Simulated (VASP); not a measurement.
# Mn2AlCu3 (P6/mmm) in VASP: further runs

Mn2AlCu3 is run at these levels: PBE; tasks: single point, relaxation of cell and atoms.

Program: VASP 6.6.1. These are calculated values, not measurements. Logs are shortened: lines on timing, memory, paths and dates and some standing lists are left out, and cuts for length are marked.

### 1 The cell of the first run

The structure is hexagonal, space group P6/mmm (No. 191). Conventional cell: a = 4.732 Å, b = 4.732 Å, c = 7.556 Å, α = 90.00°, β = 90.00°, γ = 120.00°. Mn (site symmetry 6mm) has 1 Mn at 2.48 Å and 1 Al at 2.54 Å and 6 Cu at 2.67 Å within 3.3 Å. Al (site symmetry 6/mmm) has 2 Mn at 2.54 Å within 3.4 Å. Cu (site symmetry mmm) has 4 Cu at 2.37 Å and 4 Mn at 2.67 Å within 3.1 Å.

The cell was generated, and may not be a known phase.

### 2 Single point, PBE, collinear spin, ferromagnetic start

INCAR

```
  PREC = Accurate
  ENCUT = 520
  EDIFF = 1E-6
  ISMEAR = 0
  SIGMA = 0.1
  LREAL = False
  LASPH = True
  NELM = 150
  ALGO = Normal
  ISIF = 2
  LWAVE = False
  LCHARG = True
  ISPIN = 2
  MAGMOM = 3.98 3.98 0 0 0 0
  LORBIT = 11
  LMAXMIX = 4
  GGA = PE
  LVHAR = True
  NBANDS = 44
  KPAR = 4
```

KPOINTS

```
Automatic mesh
0
Gamma
  12 12 6
```

POSCAR

```
Mn2AlCu3
1.0
    4.7317305323      0.0000000000      0.0000000000
   -2.3658652661      4.0977988449      0.0000000000
    0.0000000000      0.0000000000      7.5562244859
Mn Al Cu
2 1 3
Direct
    0.0000000000      0.0000000000      0.6637922969
    0.0000000000      0.0000000000      0.3362077031
    0.0000000000      0.0000000000      0.0000000000
    0.5000000000      0.0000000000      0.5000000000
    0.0000000000      0.5000000000      0.5000000000
    0.5000000000      0.5000000000      0.5000000000
```

Potentials or basis: VASP PAW PBE potentials, release 64 (Mn_pv, Al, Cu).

The run is started by

```sh
cat potpaw_PBE.64/Mn_pv/POTCAR potpaw_PBE.64/Al/POTCAR potpaw_PBE.64/Cu/POTCAR > POTCAR
mpirun -np 4 vasp_std > vasp.out
```

OUTCAR:

```text
PREC = Accurate
   ENCUT = 520
   EDIFF = 1E-6
   ISMEAR = 0
   LREAL = False
   LASPH = True
   NELM = 150
   ISIF = 2
   ISPIN = 2
   LORBIT = 11
   GGA = PE

 ion  position               nearest neighbor table
   1  0.000  0.000  0.664-   2 2.48   3 2.54   4 2.67   4 2.67   5 2.67   5 2.67   6 2.67   6 2.67

   2  0.000  0.000  0.336-   1 2.48   3 2.54   4 2.67   4 2.67   5 2.67   5 2.67   6 2.67   6 2.67

   3  0.000  0.000  0.000-   1 2.54   2 2.54
   4  0.500  0.000  0.500-   6 2.37   6 2.37   5 2.37   5 2.37   1 2.67   1 2.67   2 2.67   2 2.67

   5  0.000  0.500  0.500-   6 2.37   6 2.37   4 2.37   4 2.37   1 2.67   2 2.67   1 2.67   2 2.67

   6  0.500  0.500  0.500-   5 2.37   5 2.37   4 2.37   4 2.37   1 2.67   2 2.67   1 2.67   2 2.67

  LATTYP: Found a hexagonal cell.
 ALAT       =     4.7317305323
 C/A-ratio  =     1.5969262058

  Lattice vectors:

 A1 = (   4.7317305323,   0.0000000000,   0.0000000000)
 A2 = (  -2.3658652661,   4.0977988449,   0.0000000000)
 A3 = (   0.0000000000,   0.0000000000,   7.5562244859)

Analysis of symmetry for initial positions (statically):
=====================================================================
 Subroutine PRICEL returns:
 Original cell was already a primitive cell.

 Routine SETGRP: Setting up the symmetry group for a
 hexagonal supercell.

 Subroutine GETGRP returns: Found 24 space group operations
 (whereof 24 operations were pure point group operations)
 out of a pool of 24 trial point group operations.

The static configuration has the point symmetry D_6h.

Analysis of symmetry for dynamics (positions and initial velocities):
=====================================================================
 Subroutine PRICEL returns:
 Original cell was already a primitive cell.

 Routine SETGRP: Setting up the symmetry group for a
 hexagonal supercell.

 Subroutine GETGRP returns: Found 24 space group operations
 (whereof 24 operations were pure point group operations)
 out of a pool of 24 trial point group operations.

The dynamic configuration has the point symmetry D_6h.

Analysis of structural, dynamic, and magnetic symmetry:
=====================================================================
 Subroutine PRICEL returns:
 Original cell was already a primitive cell.

 Routine SETGRP: Setting up the symmetry group for a
 hexagonal supercell.

 Subroutine GETGRP returns: Found 24 space group operations
 (whereof 24 operations were pure point group operations)
 out of a pool of 24 trial point group operations.

The overall configuration has the point symmetry D_6h.

 Subroutine INISYM returns: Found 24 space group operations
 (whereof 24 operations are pure point group operations),
 and found     1 'primitive' translations

----------------------------------------------------------------------------------------

                                     Primitive cell

  volume of cell :     146.5128

  direct lattice vectors                    reciprocal lattice vectors
     4.731730532  0.000000000  0.000000000     0.211339169  0.122016726  0.000000000
    -2.365865266  4.097798845  0.000000000     0.000000000  0.244033453  0.000000000
     0.000000000  0.000000000  7.556224486     0.000000000  0.000000000  0.132341224

  length of vectors
     4.731730532  4.731730532  7.556224486     0.244033453  0.244033453  0.132341224

  position of ions in fractional coordinates (direct lattice)
     0.000000000  0.000000000  0.663792297
     0.000000000  0.000000000  0.336207703
     0.000000000  0.000000000  0.000000000
     0.500000000  0.000000000  0.500000000
     0.000000000  0.500000000  0.500000000
     0.500000000  0.500000000  0.500000000

  ion indices of the primitive-cell ions
   primitive index   ion index
                 1           1
                 2           2
                 3           3
                 4           4
                 5           5
                 6           6

----------------------------------------------------------------------------------------

 KPOINTS: Automatic mesh

Automatic generation of k-mesh.
 Grid dimensions read from file:
 generate k-points for:   12   12    6

 Generating k-lattice:

  Cartesian coordinates                     Fractional coordinates (reciprocal lattice)
     0.017611597  0.010168061  0.000000000     0.083333333  0.000000000  0.000000000
     0.000000000  0.020336121  0.000000000     0.000000000  0.083333333  0.000000000
     0.000000000  0.000000000  0.022056871     0.000000000  0.000000000  0.166666667

  Length of vectors
     0.020336121  0.020336121  0.022056871

  Shift w.r.t. Gamma in fractional coordinates (k-lattice)
     0.000000000  0.000000000  0.000000000

 Subroutine IBZKPT returns following result:
 ===========================================

 Found     76 irreducible k-points:

 Following reciprocal coordinates:
            Coordinates               Weight
  0.000000  0.000000  0.000000      1.000000
  0.083333  0.000000  0.000000      6.000000
  0.166667  0.000000  0.000000      6.000000
  0.250000  0.000000  0.000000      6.000000
  0.333333  0.000000  0.000000      6.000000
  0.416667  0.000000  0.000000      6.000000
[... 16 lines left out ...]
  0.250000  0.000000  0.166667     12.000000
  0.333333  0.000000  0.166667     12.000000
 [... further k-points ...]
   k-points           NKPTS =     76   k-points in BZ     NKDIM =     76   number of bands    NBANDS=     44
   number of dos      NEDOS =    301   number of ions     NIONS =      6
   total plane-waves  NPLWV =  72576
   dimension x,y,z NGX =    36 NGY =   36 NGZ =   56
   dimension x,y,z NGXF=    72 NGYF=   72 NGZF=  112
   ions per type =               2   1   3
   NGX,Y,Z   is equivalent  to a cutoff of  12.65, 12.65, 12.32 a.u.
   NGXF,Y,Z  is equivalent  to a cutoff of  25.30, 25.30, 24.64 a.u.
 SYSTEM =  unknown system
   PREC   = accura    normal or accurate (medium, high low for compatibility)
   ISTART =      0    job   : 0-new  1-cont  2-samecut
   ICHARG =      2    charge: 1-file 2-atom 10-const
   ISPIN  =      2    spin polarized calculation?
   LNONCOLLINEAR =      F non collinear calculations
   LSORBIT =      F    spin-orbit coupling
   LASPH  =      T    aspherical Exc in radial PAW
   ENCUT  =  520.0 eV  38.22 Ry    6.18 a.u.   8.80  8.80 14.05*2*pi/ulx,y,z
   NELM   =    150;   NELMIN=  2; NELMDL= -5     # of ELM steps
   EDIFF  = 0.1E-05   stopping-criterion for ELM
   LREAL  =      F    real-space projection
   EDIFFG = 0.1E-04   stopping-criterion for IOM
   NSW    =      0    number of steps for IOM
   IBRION =     -1    ionic relax: 0-MD 1-quasi-New 2-CG
   NFREE  =      0    steps in history (QN), initial steepest desc. (CG)
   ISIF   =      2    stress and relaxation
   ISYM   =      2    0-nonsym 1-usesym 2-fastsym
   POTIM  = 0.5000    time-step for ionic-motion
   TEBEG  =    0.0;   TEEND  =   0.0 temperature during run
   PSTRESS=    0.0 pullay stress
   NELECT =      62.0000    total number of electrons
   NUPDOWN=      -1.0000    fix difference up-down
   EMIN   =  10.00;   EMAX   =-10.00  energy-range for DOS
   EFERMI =   0.00;   METHOD = LEGACY
   ISMEAR =     0;   SIGMA  =   0.10  broadening in eV -4-tet -1-fermi 0-gaus
   EFERMI_NEDOS =   21; number of points for ismear=-14 and -15
   IALGO  =     38    algorithm
   IMIX   =      4    mixing-type and parameters
     AMIX     =   0.40;   BMIX     =  1.00
     AMIX_MAG =   1.60;   BMIX_MAG =  1.00
  volume/ion in A,a.u.               =      24.42       164.79
  Fermi-wavevector in a.u.,A,eV,Ry     =   1.229080  2.322625 20.553480  1.510638
  Thomas-Fermi vector in A             =   2.363981
   LORBIT       =     11    0 simple, 1 ext, 2 COOP (PROOUT), +10 PAW based schemes
   GGA     = PE    functional components
   LHFCALC =     F    Hartree Fock is set to
   AEXX    =    0.0000 exact exchange contribution
   IVDW    =     0    specifies the selected vdW correction
   LEPSILON=     F    determine dielectric tensor
   LRPA    =     F    only Hartree local field effects (RPA)
 spin polarized calculation
 Gauss-broadening in eV      SIGMA  =   0.10
  energy-cutoff  :      520.00
  volume of cell :      146.51
 maximum number of plane-waves:      3988
 NGX is ok and might be reduce to    36

 number of electron      61.9999924 magnetization       7.7349017

 Free energy of the ion-electron system (eV)
  ---------------------------------------------------
  ext. energy  EPLUGINS =         0.00000000
  ---------------------------------------------------
  free energy    TOTEN  =       -27.86533143 eV

  energy without entropy =      -27.84259192  energy(sigma->0) =      -27.85396167

 E-fermi :   2.5194     XC(G=0):  -8.6224

 val. band max:        2.5172645335   @ k =   0.3333   0.0000   0.3333
 cond. band min:       2.5252394098   @ k =   0.1667   0.1667   0.3333
 fundamental gap:      0.0079748763
 Fermi energy:         2.5194284351

 spin component 1

 k-point     1 :       0.0000    0.0000    0.0000
  band No.  band energies     occupation
      1     -47.3808      1.00000
      2     -47.3808      1.00000
      3     -47.3605      1.00000
      4     -47.3605      1.00000
      5     -47.2097      1.00000
      6     -47.0165      1.00000
[... 35 lines left out ...]
     42       8.3497      0.00000
     43       8.3497      0.00000

 k-point     2 :       0.0833    0.0000    0.0000
  band No.  band energies     occupation
      1     -47.3808      1.00000
      2     -47.3808      1.00000
      3     -47.3605      1.00000
      4     -47.3605      1.00000
      5     -47.2096      1.00000
      6     -47.0165      1.00000
[... 1004 lines left out ...]
 k-point    24 :       0.3333    0.0000    0.1667
  band No.  band energies     occupation
      1     -47.3810      1.00000
      2     -47.3808      1.00000
      3     -47.3605      1.00000
      4     -47.3604      1.00000
      5     -47.2095      1.00000
      6     -47.0166      1.00000
[... 35 lines left out ...]
     42       7.8526      0.00000
     43       8.0314      0.00000

 [... further k-points ...]

 spin component 2

 k-point     1 :       0.0000    0.0000    0.0000
  band No.  band energies     occupation
      1     -43.5584      1.00000
      2     -43.3890      1.00000
      3     -43.3890      1.00000
      4     -43.3650      1.00000
      5     -43.3650      1.00000
      6     -43.3420      1.00000
[... 35 lines left out ...]
     42       8.8511      0.00000
     43       8.9574      0.00000

 k-point     2 :       0.0833    0.0000    0.0000
  band No.  band energies     occupation
      1     -43.5584      1.00000
      2     -43.3890      1.00000
      3     -43.3890      1.00000
      4     -43.3650      1.00000
      5     -43.3650      1.00000
      6     -43.3420      1.00000
[... 1004 lines left out ...]
 k-point    24 :       0.3333    0.0000    0.1667
  band No.  band energies     occupation
      1     -43.5582      1.00000
      2     -43.3894      1.00000
      3     -43.3891      1.00000
      4     -43.3650      1.00000
      5     -43.3649      1.00000
      6     -43.3420      1.00000
[... 35 lines left out ...]
     42       8.1179      0.00000
     43       8.5003      0.00000

 [... further k-points ...]

 [bands above 43 left out]

------------------------ aborting loop because EDIFF is reached ----------------------------------------

  FORCE on cell =-STRESS in cart. coord.  units (eV):
  Direction    XX          YY          ZZ          XY          YZ          ZX
  --------------------------------------------------------------------------------------
  -------------------------------------------------------------------------------------
  Total        0.2001289      0.2001289     -0.0278882      0.0000000      0.0000000      0.0000000
  in kB        2.1884915      2.1884915     -0.3049692      0.0000000      0.0000000      0.0000000
  external PRESSURE =       1.3573379 kB  Pullay stress =       0.0000000 kB

 VOLUME and BASIS-vectors are now :
 -----------------------------------------------------------------------------
  energy-cutoff  :      520.00
  volume of cell :      146.51
      direct lattice vectors                 reciprocal lattice vectors
     4.731730532  0.000000000  0.000000000     0.211339169  0.122016726  0.000000000
    -2.365865266  4.097798845  0.000000000     0.000000000  0.244033453  0.000000000
     0.000000000  0.000000000  7.556224486     0.000000000  0.000000000  0.132341224

 POSITION                                       TOTAL-FORCE (eV/Angst)
 -----------------------------------------------------------------------------------
      0.00000      0.00000      5.01576         0.000000      0.000000      0.015283
      0.00000      0.00000      2.54046        -0.000000     -0.000000     -0.015283
      0.00000      0.00000      0.00000         0.000000     -0.000000      0.000000
      2.36587      0.00000      3.77811         0.000000     -0.000000      0.000000
     -1.18293      2.04890      3.77811         0.000000     -0.000000      0.000000
      1.18293      2.04890      3.77811         0.000000     -0.000000      0.000000
 -----------------------------------------------------------------------------------
    total drift:                                0.000000     -0.000000      0.000000

  FREE ENERGIE OF THE ION-ELECTRON SYSTEM (eV)
  ---------------------------------------------------
  free  energy   TOTEN  =       -27.8653314312 eV

  energy  without entropy=      -27.8425919181  energy(sigma->0) =      -27.85396167

 total charge

# of ion       s       p       d       tot
------------------------------------------
    1        0.341   6.183   4.970  11.494
    2        0.341   6.183   4.970  11.494
    3        0.551   0.234   0.000   0.785
    4        0.516   0.360   9.155  10.031
    5        0.516   0.360   9.155  10.031
    6        0.516   0.360   9.155  10.031
--------------------------------------------------
tot          2.781  13.680  37.404  53.865

 magnetization (x)

# of ion       s       p       d       tot
------------------------------------------
    1        0.038   0.030   3.623   3.690
    2        0.038   0.030   3.623   3.690
    3       -0.017  -0.045   0.000  -0.061
    4       -0.022  -0.035   0.111   0.055
    5       -0.022  -0.035   0.111   0.055
    6       -0.022  -0.035   0.111   0.055
--------------------------------------------------
tot         -0.006  -0.090   7.580   7.484
```

It took 5.6 min on 4 MPI ranks of Intel Xeon 6975P-C (Granite Rapids), shared host; peak memory 0.8 GiB.

What came out:

```yaml
Free_energy: -27.8653 eV
Pressure: 0.1 GPa
Largest_force: 0.015 eV/Å
Net_moment: 7.73 μB per cell
Site_moments: Mn +3.69; Al -0.06; Cu +0.06 μB
Valence_electrons_inside_the_program's_atomic_spheres: Mn 11.49; Al 0.79; Cu 10.03
```

Forces in eV/Å, atoms in the order of the input:
```
Mn   0.000  0.000  0.015
Mn   0.000  0.000 -0.015
Al   0.000  0.000  0.000
Cu   0.000  0.000  0.000
Cu   0.000  0.000  0.000
Cu   0.000  0.000  0.000
```

Levels at points of the mesh, in eV from the Fermi level:
Spin up:
```csv
k point,band 31,band 32,band 33,band 34,band 35,band 36,band 37,band 38,band 39,band 40
"(0.00, 0.00, 0.00)",-1.67,-1.38,-1.38,-1.27,1.39,1.39,1.66,4.02,4.17,4.17
"(0.50, 0.00, 0.00)",-1.83,-1.82,-1.72,-1.46,-0.37,0.96,1.08,1.09,1.78,3.55
"(0.00, 0.00, 0.50)",-1.37,-1.37,-1.27,0.26,1.18,1.67,1.84,1.84,3.16,3.16
"(0.50, 0.00, 0.50)",-1.79,-1.64,-1.46,-0.99,-0.06,0.61,1.52,1.89,2.35,2.91
```
Spin down:
| k point | band 23 | band 24 | band 25 | band 26 | band 27 | band 28 | band 29 | band 30 | band 31 | band 32 |
| --- | --- | --- | --- | --- | --- | --- | --- | --- | --- | --- |
| (0.00, 0.00, 0.00) | -1.80 | -1.12 | -0.80 | -0.80 | 0.12 | 0.20 | 1.02 | 1.02 | 1.07 | 1.07 |
| (0.50, 0.00, 0.00) | -2.04 | -1.84 | -0.57 | -0.54 | -0.45 | 0.08 | 0.52 | 0.81 | 0.83 | 1.07 |
| (0.00, 0.00, 0.50) | -1.12 | -0.97 | -0.93 | -0.78 | -0.78 | 1.04 | 1.04 | 1.05 | 1.05 | 1.18 |
| (0.50, 0.00, 0.50) | -2.04 | -1.84 | -1.13 | -0.77 | 0.11 | 0.16 | 0.71 | 0.86 | 0.89 | 1.07 |

### 3 Relaxation of cell and atoms, PBE, collinear spin, ferromagnetic start

INCAR

```
  PREC = Accurate
  ENCUT = 600
  EDIFF = 1E-6
  ISMEAR = 0
  SIGMA = 0.1
  LREAL = False
  LASPH = True
  NELM = 150
  ALGO = Normal
  ISIF = 3
  LWAVE = False
  LCHARG = False
  ISPIN = 2
  MAGMOM = 3.98 3.98 0 0 0 0
  LORBIT = 11
  LMAXMIX = 4
  GGA = PE
  IBRION = 2
  NSW = 100
  EDIFFG = -0.01
  KPAR = 4
```

KPOINTS

```
regular mesh
0
Gamma
  12 12 6
```

POSCAR

```
Mn2AlCu3
1.0
    4.7359141685      0.0000000000      0.0000000000
   -2.3679570842      4.1014219800      0.0000000000
    0.0000000000      0.0000000000      7.5559771504
Mn Al Cu
2 1 3
Direct
    0.0000000000      0.0000000000      0.6640624448
    0.0000000000      0.0000000000      0.3359375552
    0.0000000000      0.0000000000      0.0000000000
    0.5000000000      0.0000000000      0.5000000000
    0.0000000000      0.5000000000      0.5000000000
    0.5000000000      0.5000000000      0.5000000000
```

Potentials or basis: VASP PAW PBE potentials, release 64 (Mn_pv, Al, Cu).

The run is started by

```sh
cat potpaw_PBE.64/Mn_pv/POTCAR potpaw_PBE.64/Al/POTCAR potpaw_PBE.64/Cu/POTCAR > POTCAR
mpirun -np 4 vasp_std > vasp.out
```

It took 13 min on 4 MPI ranks of Intel Xeon 6975P-C (Granite Rapids), shared host; peak memory 0.98 GiB.

The run converged. Its results:

```yaml
Free_energy: -27.8657 eV
Relaxed_volume: 24.48 Å³/atom
Relaxed_cell: a = 4.739 Å, b = 4.739 Å, c = 7.554 Å, α = 90.00°, β = 90.00°, γ = 120.00°
Space_group_after_relaxing_to_0.1_Å: P6/mmm (No. 191)
Energy_gained_by_relaxing: 0.0 meV/atom
Ionic_steps: 2
Pressure_after_relaxing: 0.0 GPa
Largest_force_after_relaxing: 0.010 eV/Å
Net_moment: 7.74 μB per cell
Site_moments: Mn +3.69; Al -0.06; Cu +0.06 μB
Valence_electrons_inside_the_program's_atomic_spheres: Mn 11.49; Al 0.79; Cu 10.03
```

Forces in eV/Å, atoms in the order of the input:
```
Mn   0.000  0.000 -0.010
Mn   0.000  0.000  0.010
Al   0.000  0.000  0.000
Cu   0.000  0.000  0.000
Cu   0.000  0.000  0.000
Cu   0.000  0.000  0.000
```

Step by step:
| step | energy change (eV) | largest force (eV/Å) | pressure (GPa) | volume (Å³) |
| --- | --- | --- | --- | --- |
| 1 | 0.0000 | 0.0193 | 0.04 | 146.77 |
| 2 | -0.0001 | 0.0096 | -0.01 | 146.91 |

Final structure:
```
CELL_PARAMETERS angstrom
4.73889 0.00000 0.00000
-2.36945 4.10400 0.00000
0.00000 0.00000 7.55380
ATOMIC_POSITIONS crystal
Mn 0.00000 0.00000 0.66394
Mn 0.00000 0.00000 0.33606
Al 0.00000 0.00000 0.00000
Cu 0.50000 0.00000 0.50000
Cu 0.00000 0.50000 0.50000
Cu 0.50000 0.50000 0.50000
```

Levels at points of the mesh, in eV from the Fermi level:
Spin up:
```csv
k point,band 31,band 32,band 33,band 34,band 35,band 36,band 37,band 38,band 39,band 40
"(0.00, 0.00, 0.00)",-1.67,-1.38,-1.38,-1.27,1.38,1.38,1.66,4.02,4.16,4.16
"(0.50, 0.00, 0.00)",-1.83,-1.83,-1.72,-1.46,-0.37,0.96,1.07,1.09,1.77,3.54
"(0.00, 0.00, 0.50)",-1.38,-1.38,-1.27,0.26,1.19,1.67,1.83,1.83,3.15,3.15
"(0.50, 0.00, 0.50)",-1.79,-1.64,-1.46,-0.99,-0.05,0.61,1.51,1.88,2.34,2.92
```
Spin down:
| k point | band 24 | band 25 | band 26 | band 27 | band 28 | band 29 | band 30 | band 31 |
| --- | --- | --- | --- | --- | --- | --- | --- | --- |
| (0.00, 0.00, 0.00) | -1.12 | -0.80 | -0.80 | 0.12 | 0.20 | 1.02 | 1.02 | 1.07 |
| (0.50, 0.00, 0.00) | -1.84 | -0.57 | -0.53 | -0.45 | 0.08 | 0.52 | 0.81 | 0.83 |
| (0.00, 0.00, 0.50) | -0.96 | -0.93 | -0.78 | -0.78 | 1.03 | 1.03 | 1.05 | 1.05 |
| (0.50, 0.00, 0.50) | -1.84 | -1.13 | -0.77 | 0.11 | 0.16 | 0.71 | 0.86 | 0.88 |
